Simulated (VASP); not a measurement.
Here is a VASP 6.6.1 calculation.

The input INCAR:

```
SYSTEM = Al32Ga
  PREC = Accurate
  ENCUT = 520
  EDIFF = 1E-7
  ISMEAR = 0
  SIGMA = 0.05
  LREAL = Auto
  LASPH = .TRUE.
  NELM = 80
  ALGO = Normal
  ISIF = 2
  LWAVE = .FALSE.
  LCHARG = .FALSE.
  GGA = CA
  NBANDS = 76
```

KPOINTS

```
regular mesh
0
G
  2 2 2
  0 0 0
```

POSCAR

```
Al32Ga
1.0
    8.1000000000      0.0000000000      0.0000000000
    0.0000000000      8.1000000000      0.0000000000
    0.0000000000      0.0000000000      8.1000000000
Al Ga
32 1
Direct
    0.5124598765     -0.0002322222     -0.0002025926
    0.7496754321      0.2372624691     -0.0002016049
    0.7498188889     -0.0001356790      0.2524618519
   -0.0127902469     -0.0002327160     -0.0002016049
    0.2499204938      0.1958893827     -0.0000743210
    0.5532253086      0.4999302469     -0.0000764198
    0.7496755556      0.7624867901     -0.0002020988
    0.2497577778     -0.0002320988      0.2624804938
    0.5020591358      0.2475560494      0.2520945679
    0.7496756790      0.4998244444      0.2624716049
    0.5024269136     -0.0001356790      0.4998456790
    0.7498170370      0.2471885185      0.4998439506
    0.7498169136     -0.0001372840      0.7471640741
   -0.0542677778      0.4999322222     -0.0000739506
    0.2499190123      0.8033880247     -0.0000750617
   -0.0024449383      0.2476151852      0.2520277778
    0.2499185185      0.4999312346      0.3033264198
    0.5021040741      0.7521624691      0.2521388889
   -0.0028724691     -0.0001374074      0.4998435802
    0.2497587654      0.2372579012      0.4997312346
    0.5124564198      0.4998240741      0.4997314815
    0.7498188889      0.7524855556      0.4998455556
    0.2497587654     -0.0002325926      0.7372361728
    0.5020055556      0.2476027160      0.7475785185
    0.7496754321      0.4998249383      0.7372439506
   -0.0024839506      0.7520977778      0.2520737037
   -0.0127871605      0.4998249383      0.4997312346
    0.2497580247      0.7624922222      0.4997317284
   -0.0023940741      0.2476680247      0.7476429630
    0.2499208642      0.4999320988      0.6958292593
    0.5020513580      0.7521107407      0.7475393827
   -0.0024376543      0.7520435802      0.7475983951
    0.2492960494      0.4995120988     -0.0005701235
```

Potentials or basis: VASP PAW LDA potentials, release 64 (Al, Ga_d).

Run with:

```bash
$ cat potpaw_LDA.64/Al/POTCAR potpaw_LDA.64/Ga_d/POTCAR > POTCAR
$ mpirun -np 1 vasp_std > vasp.out
```

(1) What does it give for the band gap on the k mesh?

(2) Estimate the pressure.

(3) Predict the largest force.

Answers

(1) zero (an odd number of electrons rules out a gap without spin polarisation).

(2) 0.7 GPa.

(3) 0.019 eV/Å.

Caveat: the k points lie up to 0.39 Å⁻¹ apart, too coarse for converged energies and pressures of a metal.

Cost: the LDA single point behind this (33 atoms in its input) needed 3.3 min of wall time on one MPI rank of Intel Xeon 6975P-C (Granite Rapids). The host was shared with other jobs.
